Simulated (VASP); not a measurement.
Write the native input for VASP 6.6.1 that does the following.

```
Task                   : single point
Functional             : PBE
Potentials or basis    : VASP PAW PBE potentials, release 64 (W_sv, C)
Cutoff                 : 600 eV
k mesh                 : 5 × 5 × 3
Occupations            : gaussian, width 0.2 eV
Spin                   : no spin polarisation
Dipole correction      : no
Further INCAR settings : ALGO = Normal; EDIFF = 1e-06; NBANDS = 28
```

The structure of W2C3 lies in POSCAR:

```
W2C3
1.0
    3.6458374151      0.0000000000      0.0000000000
    0.0000000000      3.6458374151      0.0000000000
    0.0000000000      0.0000000000      5.4343701063
W C
2 3
Direct
    0.5000000000      0.0000000000      0.0000000000
    0.0000000000      0.5000000000      0.0000000000
    0.5000000000      0.5000000000      0.5000000000
    0.5000000000      0.5000000000      0.7428271449
    0.5000000000      0.5000000000      0.2571728551
```

The cell was generated, and may not be a known phase.

These files were run (other wordings do the same):

INCAR

```
SYSTEM = W2C3
ALGO = Normal ; EDIFF = 1E-6
ENCUT = 600 ; GGA = PE
GGA_COMPAT = .False. ; ISIF = 2
ISMEAR = 0 ; LASPH = .True.
LCHARG = .True. ; LELF = .True.
LREAL = .False. ; LVHAR = .True.
LWAVE = .False. ; NBANDS = 28
NELM = 120 ; PREC = Accurate
SIGMA = 0.2
```

KPOINTS

```
k-points
0
Gamma
  5 5 3
  0 0 0
```

Potentials or basis: VASP PAW PBE potentials, release 64 (W_sv, C).

Run with:

```bash
$ cat potpaw_PBE.64/W_sv/POTCAR potpaw_PBE.64/C/POTCAR > POTCAR
$ mpirun -np 1 vasp_std > vasp.out
```

Results of the run:

- Pressure: 0.4 GPa
- Largest force: 0.022 eV/Å
- Band gap on the k mesh: zero (bands 20 and 21 overlap by 1.07 eV)

Caveat: the k points lie up to 0.39 Å⁻¹ apart, too coarse for converged energies and pressures of a metal; spin-orbit coupling is left out, which moves the levels of the heavy elements.

Wall time 44 s on 1 thread of Intel Xeon 8481C (shared host), peak memory 0.2 GiB.
